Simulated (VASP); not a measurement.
Write the native input for VASP 6.6.1 that does the following.

```yaml
Task: single point
Functional: PBE
Potentials_or_basis: VASP PAW PBE potentials, release 64 (K_sv, Te, Sc_sv)
Cutoff: 520 eV
k_mesh: 6 × 4 × 4
Occupations: gaussian, width 0.01 eV
Spin: no spin polarisation
Dipole_correction: no
Further_INCAR_settings: ALGO = Normal; EDIFF = 1e-06; NBANDS = 42
```

The structure of KScTe2 lies in POSCAR:

```
KScTe2
1.0
    4.2220368863      0.0000000000      0.0000000000
    0.0000000000      6.3516856596      0.0000000000
    0.0000000000      0.0000000000      9.7783841378
K Te Sc
2 4 2
Direct
    0.0000000000      0.0000000000      0.8934384404
    0.5000000000      0.5000000000      0.1065615596
    0.0000000000      0.5000000000      0.8140983264
    0.5000000000      0.0000000000      0.1859016736
    0.0000000000      0.5000000000      0.4040977094
    0.5000000000      0.0000000000      0.5959022906
    0.0000000000      0.0000000000      0.3859551070
    0.5000000000      0.5000000000      0.6140448930
```

One way to write it, as run:

INCAR

```
ALGO = Normal
EDIFF = 1E-6
ENCUT = 520
GGA = PE
ISIF = 2
ISMEAR = 0
LASPH = True
LCHARG = False
LREAL = False
LWAVE = False
NBANDS = 42
NELM = 60
PREC = Accurate
SIGMA = 0.01
```

KPOINTS

```
k-points
0
Gamma
  6 4 4
```

Potentials or basis: VASP PAW PBE potentials, release 64 (K_sv, Te, Sc_sv).

Launch:

```sh
$ cat potpaw_PBE.64/K_sv/POTCAR potpaw_PBE.64/Te/POTCAR potpaw_PBE.64/Sc_sv/POTCAR > POTCAR
$ mpirun -np 1 vasp_std > vasp.out
```

Results of the run:

```
Pressure               : 0.4 GPa
Largest force          : 0.023 eV/Å
Band gap on the k mesh : 0.78 eV (least direct gap 0.79 eV)
```

Caveat: semilocal functionals underestimate gaps, and a narrow one can read as zero; spin-orbit coupling is left out, which moves the levels of the heavy elements.

Wall time 13 min on 1 thread of Intel Xeon 8259CL (shared host), peak memory 0.57 GiB.
